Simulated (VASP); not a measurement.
Write the native input for VASP 6.6.1 that does the following.

| Item | Value |
| --- | --- |
| Task | single point |
| Functional | PBE |
| Potentials or basis | VASP PAW PBE potentials, release 64 (As, Sn_d) |
| Cutoff | 400 eV |
| k mesh | 7 × 7 × 7 |
| Occupations | methfessel-paxton, width 0.0881 eV |
| Spin | no spin polarisation |
| Dipole correction | no |
| k mesh for the DOS | 11 × 11 × 11 |
| Occupations for the DOS | tetrahedron |
| Further INCAR settings | ALGO = Normal; EDIFF = 1e-06 |

Sn3As:

```
As Sn
1.0
     4.58921    0.00000    0.00000
     0.00000    4.58921    0.00000
     0.00000    0.00000    4.58921
As Sn
1 3
Direct
  0.00000 0.00000 0.00000
  0.00000 0.50000 0.50000
  0.50000 0.00000 0.50000
  0.50000 0.50000 0.00000
```

One way to write it, as run:

POSCAR

```
Sn3As
1.0
    4.5892140000      0.0000000000      0.0000000000
    0.0000000000      4.5892140000      0.0000000000
    0.0000000000      0.0000000000      4.5892140000
As Sn
1 3
Direct
    0.0000000000      0.0000000000      0.0000000000
    0.0000000000      0.5000000000      0.5000000000
    0.5000000000      0.0000000000      0.5000000000
    0.5000000000      0.5000000000      0.0000000000
```

INCAR.step1

```
ALGO = Normal
EDIFF = 1E-6
ENCUT = 400
GGA = PE
GGA_COMPAT = F
ISIF = 2
ISMEAR = 1
LASPH = T
LCHARG = T
LORBIT = 11
LREAL = F
LWAVE = F
NBANDS = 32
NEDOS = 2001
NELM = 120
PREC = Accurate
SIGMA = 0.0881
```

KPOINTS.step1

```
k-points
0
Gamma
  7 7 7
```

INCAR.step2

```
ALGO = Normal
EDIFF = 1E-6
ENCUT = 400
GGA = PE
GGA_COMPAT = F
ICHARG = 11
ISIF = 2
ISMEAR = -5
LASPH = T
LCHARG = F
LORBIT = 11
LREAL = F
LWAVE = F
NEDOS = 2001
NELM = 120
PREC = Accurate
SIGMA = 0.0881
```

KPOINTS.step2

```
k-points
0
Gamma
  11 11 11
```

Potentials or basis: VASP PAW PBE potentials, release 64 (As, Sn_d).

Run with:

```console
$ cat potpaw_PBE.64/As/POTCAR potpaw_PBE.64/Sn_d/POTCAR > POTCAR
$ cp INCAR.step1 INCAR
$ cp KPOINTS.step1 KPOINTS
$ mpirun -np 1 vasp_std > vasp.out
$ cp INCAR.step2 INCAR
$ cp KPOINTS.step2 KPOINTS
$ mpirun -np 1 vasp_std > vasp.out
```

Results of the run:

```
Valence electrons inside the program's atomic spheres : As 2.65; Sn 12.18
```

Run time: 70 s on 1 thread of Intel(R) Xeon(R) Processor (Emerald Rapids), on a shared host, peak memory 0.22 GiB.
